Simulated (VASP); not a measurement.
Here is a VASP 6.6.1 calculation.

Contents of POSCAR:

```
Si
1.0
   -2.5212610577      2.5212610577      1.3884901682
    2.5212610577     -2.5212610577      1.3884901682
    2.5212610577      2.5212610577     -1.3884901682
Si
2
Direct
    0.2500000000      0.7500000000      0.5000000000
    0.5000000000      0.5000000000      0.0000000000
```

Contents of INCAR.step1:

```
  PREC = Accurate
  ENCUT = 520
  ISMEAR = 0
  SIGMA = 0.15
  LREAL = False
  LASPH = True
  NELM = 80
  NBANDS = 11
  GGA = PE
  ALGO = Normal
  EDIFF = 1E-4
  LWAVE = True
  LCHARG = False
```

File INCAR.step2:

```
  PREC = Accurate
  ENCUT = 520
  EDIFF = 1E-6
  ISMEAR = 0
  SIGMA = 0.15
  LREAL = False
  LASPH = True
  NELM = 80
  ALGO = Normal
  ISIF = 2
  LWAVE = False
  LCHARG = False
  METAGGA = R2SCAN
  LMIXTAU = True
  NBANDS = 11
  ISTART = 1
```

Contents of KPOINTS:

```
Automatic mesh
0
Gamma
  26 26 26
```

Potentials or basis: VASP PAW PBE potentials, release 64 (Si).

Run with:

```bash
$ cat potpaw_PBE.64/Si/POTCAR > POTCAR
$ cp INCAR.step1 INCAR
$ mpirun -np 1 vasp_std > vasp.out
$ cp INCAR.step2 INCAR
$ mpirun -np 1 vasp_std > vasp.out
```

Predict the band gap on the k mesh.

zero (bands 4 and 5 overlap by 5.77 eV).

Predict the pressure.

-11.8 GPa.

Stress tensor (GPa, compression positive):
```
-12.50   0.00   0.00
  0.00 -12.50   0.00
  0.00   0.00 -10.46
```

Caveat: the cell differs from its parent crystal (strain +0.050 along x and y, +0.050 along z); the cell stands under tension; the PAW data sets were made with another functional, which shifts forces and pressure a little.

Run time: the r2SCAN single point behind this (2 atoms in its input) took 13 min of wall time on one MPI rank of AMD EPYC 9R45 (Zen 5). The host was shared, so the time is rough.
